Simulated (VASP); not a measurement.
# Sc3Al (Pmmm) in VASP: single point with PBE

Aim: the single point of Sc3Al with PBE.

Everything below comes from runs of VASP 6.6.1. Logs are shortened: lines on timing, memory, paths and dates and some standing lists are left out, and cuts for length are marked.

## Step 1: The cell of the first run

It takes space group Pmmm (No. 47, orthorhombic). The conventional cell has a = 2.928 Å, b = 4.140 Å, c = 5.856 Å, α = 90.00°, β = 90.00°, γ = 90.00°. Within 3.9 Å of Sc (site symmetry mm2) lie 8 Sc at 2.93 Å and 4 Al at 2.93 Å. Within 3.9 Å of Sc (site symmetry mmm) lie 10 Sc at 2.93 Å and 2 Al at 2.93 Å. Within 3.9 Å of Al (site symmetry mmm) lie 10 Sc at 2.93 Å and 2 Al at 2.93 Å.

## Step 2: Single point, PBE

Contents of INCAR:

```
SYSTEM = Sc3Al
PREC     = Accurate       ! precision mode
ENCUT    = 520            ! plane-wave cutoff, eV
EDIFF    = 1E-6           ! SCF threshold, eV
ISMEAR   = 0              ! smearing method
SIGMA    = 0.1            ! smearing width, eV
LREAL    = .False.        ! projectors in reciprocal space
LASPH    = .True.         ! aspherical terms in the spheres
NELM     = 100            ! most SCF steps
ALGO     = Normal         ! electronic algorithm
ISIF     = 2              ! what is computed and relaxed
LWAVE    = .False.        ! write WAVECAR
LCHARG   = .True.         ! write CHGCAR
GGA      = PE             ! functional
LELF     = .True.         ! ELF
LVHAR    = .True.       
NBANDS   = 26             ! bands
```

Contents of KPOINTS:

```
regular mesh
0
Gamma
  6 4 4
  0 0 0
```

Contents of POSCAR:

```
Sc3Al
1.0
    2.9277516800      0.0000000000      0.0000000000
    0.0000000000      4.1404661300      0.0000000000
    0.0000000000      0.0000000000      5.8555033600
Sc Al
3 1
Direct
    0.5000000000      0.5000000000      0.2500000000
    0.0000000000      0.0000000000      0.5000000000
    0.5000000000      0.5000000000      0.7500000000
    0.0000000000      0.0000000000      0.0000000000
```

Potentials or basis: VASP PAW PBE potentials, release 64 (Sc_sv, Al).

Started as:

```console
> cat potpaw_PBE.64/Sc_sv/POTCAR potpaw_PBE.64/Al/POTCAR > POTCAR
> mpirun -np 1 vasp_std > vasp.out
```

OUTCAR:

```text
SYSTEM = Sc3Al
   PREC = Accurate
   ENCUT = 520
   EDIFF = 1E-6
   ISMEAR = 0
   LREAL = .False.
   LASPH = .True.
   NELM = 100
   ISIF = 2
   GGA = PE

 ion  position               nearest neighbor table
   1  0.500  0.500  0.250-   2 2.93   4 2.93   2 2.93   4 2.93   2 2.93   4 2.93   2 2.93   4 2.93
                             3 2.93   3 2.93
   2  0.000  0.000  0.500-   1 2.93   3 2.93   1 2.93   3 2.93   1 2.93   3 2.93   1 2.93   3 2.93
                             4 2.93   4 2.93
   3  0.500  0.500  0.750-   2 2.93   4 2.93   2 2.93   4 2.93   2 2.93   4 2.93   2 2.93   4 2.93
                             1 2.93   1 2.93
   4  0.000  0.000  0.000-   1 2.93   3 2.93   1 2.93   3 2.93   1 2.93   3 2.93   1 2.93   3 2.93
                             2 2.93   2 2.93

  LATTYP: Found a simple orthorhombic cell.
 ALAT       =     2.9277516800
 B/A-ratio  =     1.4142135613
 C/A-ratio  =     2.0000000000

  Lattice vectors:

 A1 = (   2.9277516800,   0.0000000000,   0.0000000000)
 A2 = (   0.0000000000,   4.1404661300,   0.0000000000)
 A3 = (   0.0000000000,   0.0000000000,   5.8555033600)

Analysis of symmetry for initial positions (statically):
=====================================================================
 Subroutine PRICEL returns:
 Original cell was already a primitive cell.

 Routine SETGRP: Setting up the symmetry group for a
 simple orthorhombic supercell.

 Subroutine GETGRP returns: Found  8 space group operations
 (whereof  8 operations were pure point group operations)
 out of a pool of  8 trial point group operations.

The static configuration has the point symmetry D_2h.

Analysis of symmetry for dynamics (positions and initial velocities):
=====================================================================
 Subroutine PRICEL returns:
 Original cell was already a primitive cell.

 Routine SETGRP: Setting up the symmetry group for a
 simple orthorhombic supercell.

 Subroutine GETGRP returns: Found  8 space group operations
 (whereof  8 operations were pure point group operations)
 out of a pool of  8 trial point group operations.

The dynamic configuration has the point symmetry D_2h.

 Subroutine INISYM returns: Found  8 space group operations
 (whereof  8 operations are pure point group operations),
 and found     1 'primitive' translations

----------------------------------------------------------------------------------------

                                     Primitive cell

  volume of cell :      70.9819
[... 93 lines left out ...]
   EDIFF  = 0.1E-05   stopping-criterion for ELM
   LREAL  =      F    real-space projection
   EDIFFG = 0.1E-04   stopping-criterion for IOM
   NSW    =      0    number of steps for IOM
   IBRION =     -1    ionic relax: 0-MD 1-quasi-New 2-CG
   NFREE  =      0    steps in history (QN), initial steepest desc. (CG)
   ISIF   =      2    stress and relaxation
   ISYM   =      2    0-nonsym 1-usesym 2-fastsym
   POTIM  = 0.5000    time-step for ionic-motion
   TEBEG  =    0.0;   TEEND  =   0.0 temperature during run
   PSTRESS=    0.0 pullay stress
   NELECT =      36.0000    total number of electrons
   NUPDOWN=      -1.0000    fix difference up-down
   EMIN   =  10.00;   EMAX   =-10.00  energy-range for DOS
   EFERMI =   0.00;   METHOD = LEGACY
   ISMEAR =     0;   SIGMA  =   0.10  broadening in eV -4-tet -1-fermi 0-gaus
   EFERMI_NEDOS =   21; number of points for ismear=-14 and -15
   IALGO  =     38    algorithm
   IMIX   =      4    mixing-type and parameters
     AMIX     =   0.40;   BMIX     =  1.00
     AMIX_MAG =   1.60;   BMIX_MAG =  1.00
  volume/ion in A,a.u.               =      17.75       119.75
  Fermi-wavevector in a.u.,A,eV,Ry     =   1.305549  2.467129 23.190553  1.704458
  Thomas-Fermi vector in A             =   2.436410
   LORBIT       =      0    0 simple, 1 ext, 2 COOP (PROOUT), +10 PAW based schemes
   GGA     = PE    functional components
   LHFCALC =     F    Hartree Fock is set to
   AEXX    =    0.0000 exact exchange contribution
   IVDW    =     0    specifies the selected vdW correction
   LEPSILON=     F    determine dielectric tensor
   LRPA    =     F    only Hartree local field effects (RPA)
 non-spin polarized calculation
 Gauss-broadening in eV      SIGMA  =   0.10
  energy-cutoff  :      520.00
  volume of cell :       70.98
 maximum number of plane-waves:      1961
 NGX is ok and might be reduce to    24
   NGX = 11   NGY = 15   NGZ = 21

 number of electron      35.9999991 magnetization

 Free energy of the ion-electron system (eV)
  ---------------------------------------------------
  ext. energy  EPLUGINS =         0.00000000
  ---------------------------------------------------
  free energy    TOTEN  =       -22.26227288 eV

  energy without entropy =      -22.23750838  energy(sigma->0) =      -22.24989063

 E-fermi :   6.1351     XC(G=0): -10.9438

 val. band max:        6.1235543709   @ k =   0.3333   0.2500   0.2500
 cond. band min:       6.1467996487   @ k =   0.5000   0.5000   0.2500
 fundamental gap:      0.0232452779
 Fermi energy:         6.1350573475

 k-point     1 :       0.0000    0.0000    0.0000
  band No.  band energies     occupation
      1     -42.6992      2.00000
      2     -42.5748      2.00000
      3     -42.4214      2.00000
      4     -21.6539      2.00000
      5     -21.6492      2.00000
      6     -21.3018      2.00000
[... 685 lines left out ...]
     25       9.3643      0.00000
     26       9.4994      0.00000

 [... further k-points ...]

------------------------ aborting loop because EDIFF is reached ----------------------------------------

  FORCE on cell =-STRESS in cart. coord.  units (eV):
  Direction    XX          YY          ZZ          XY          YZ          ZX
  --------------------------------------------------------------------------------------
  -------------------------------------------------------------------------------------
  Total        8.8072143      8.5887370      7.8820440     -0.0000000      0.0000000      0.0000000
  in kB      198.7931589    193.8617711    177.9105598     -0.0000000      0.0000000      0.0000000
  external PRESSURE =     190.1884966 kB  Pullay stress =       0.0000000 kB

 VOLUME and BASIS-vectors are now :
 -----------------------------------------------------------------------------
  energy-cutoff  :      520.00
  volume of cell :       70.98
      direct lattice vectors                 reciprocal lattice vectors
     2.927751680  0.000000000  0.000000000     0.341559022  0.000000000  0.000000000
     0.000000000  4.140466130  0.000000000     0.000000000  0.241518701  0.000000000
     0.000000000  0.000000000  5.855503360     0.000000000  0.000000000  0.170779511

 POSITION                                       TOTAL-FORCE (eV/Angst)
 -----------------------------------------------------------------------------------
      1.46388      2.07023      1.46388         0.000000      0.000000     -0.748456
      0.00000      0.00000      2.92775         0.000000     -0.000000      0.000000
      1.46388      2.07023      4.39163         0.000000     -0.000000      0.748456
      0.00000      0.00000      0.00000         0.000000     -0.000000      0.000000
 -----------------------------------------------------------------------------------
    total drift:                                0.000000     -0.000000     -0.000000

  FREE ENERGIE OF THE ION-ELECTRON SYSTEM (eV)
  ---------------------------------------------------
  free  energy   TOTEN  =       -22.2622728795 eV

  energy  without entropy=      -22.2375083791  energy(sigma->0) =      -22.24989063
```

It took 56 s on 1 thread of Intel Xeon Platinum 8259CL at 2.50GHz (Skylake/Cascade Lake), shared host; peak memory 0.21 GiB.

What came out:

- Free energy: -22.2623 eV
- Pressure: 19.0 GPa
- Largest force: 0.748 eV/Å
- Band gap on the k mesh: zero (band 18 reaches 6.46 eV, above the bottom of band 19 at 5.61 eV)

Forces in eV/Å, atoms in the order of the input:
```
Sc   0.000  0.000 -0.748
Sc   0.000  0.000  0.000
Sc   0.000  0.000  0.748
Al   0.000  0.000  0.000
```

Levels at points of the mesh, in eV from the Fermi level:
| k point | band 15 | band 16 | band 17 | band 18 | band 19 | band 20 | band 21 | band 22 |
| --- | --- | --- | --- | --- | --- | --- | --- | --- |
| (0.00, 0.00, 0.00) | -2.77 | -1.64 | -0.88 | -0.52 | 0.55 | 1.14 | 1.76 | 2.01 |
| (0.50, 0.00, 0.00) | -1.99 | -1.43 | -0.86 | -0.55 | -0.53 | 0.47 | 1.11 | 2.07 |
| (0.00, 0.50, 0.00) | -2.33 | -1.50 | -1.10 | 0.05 | 0.17 | 1.35 | 1.85 | 2.01 |
| (0.50, 0.50, 0.00) | -1.97 | -1.67 | -0.85 | -0.16 | 0.32 | 0.66 | 1.04 | 1.41 |
| (0.00, 0.00, 0.50) | -1.79 | -1.07 | -0.66 | -0.36 | 0.33 | 1.11 | 1.29 | 2.04 |
| (0.50, 0.00, 0.50) | -1.86 | -1.22 | -0.61 | -0.60 | -0.27 | 0.47 | 0.64 | 1.66 |
| (0.00, 0.50, 0.50) | -3.08 | -2.09 | -1.01 | 0.08 | 0.64 | 1.56 | 1.60 | 1.91 |
| (0.50, 0.50, 0.50) | -2.08 | -1.65 | -1.05 | -0.30 | 0.38 | 0.82 | 0.99 | 1.17 |

Caveat: the k points lie up to 0.38 Å⁻¹ apart.
